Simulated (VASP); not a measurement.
A run of VASP 6.6.1 is set up as follows.

INCAR

```
PREC     = Accurate       # precision mode
ENCUT    = 600            # plane-wave cutoff, eV
EDIFF    = 1E-6           # SCF threshold, eV
ISMEAR   = 0              # smearing method
SIGMA    = 0.02           # smearing width, eV
LREAL    = F              # projectors in reciprocal space
LASPH    = T              # aspherical terms in the spheres
NELM     = 120            # most SCF steps
ALGO     = Normal         # electronic algorithm
ISIF     = 2              # what is computed and relaxed
LWAVE    = F              # write WAVECAR
LCHARG   = F              # write CHGCAR
GGA      = PE             # functional
NBANDS   = 11             # bands
GGA_COMPAT= F
```

KPOINTS

```
Automatic mesh
0
Gamma
  14 14 14
```

POSCAR

```
MgO
1.0
    0.0000000000      2.0426427497      2.0426427497
    2.0426427497      0.0000000000      2.0426427497
    2.0426427497      2.0426427497      0.0000000000
Mg O
1 1
Direct
    0.0000000000      0.0000000000      0.0000000000
    0.5000000000      0.5000000000      0.5000000000
```

Potentials or basis: VASP PAW PBE potentials, release 64 (Mg, O).

Launch:

```sh
$ cat potpaw_PBE.64/Mg/POTCAR potpaw_PBE.64/O/POTCAR > POTCAR
$ mpirun -np 1 vasp_std > vasp.out
```

**Question.** What does it give for the pressure?

**Answer.** 22.2 GPa.

**Question.** What does it give for the band gap on the k mesh?

**Answer.** 5.67 eV.

Caveat: the cell stands under pressure. A k mesh can miss the band edges.

Cost: the PBE single point behind this (2 atoms in its input) took 11 s on one MPI rank of Intel Xeon 8481C. The host was shared with other jobs, which can slow a run.
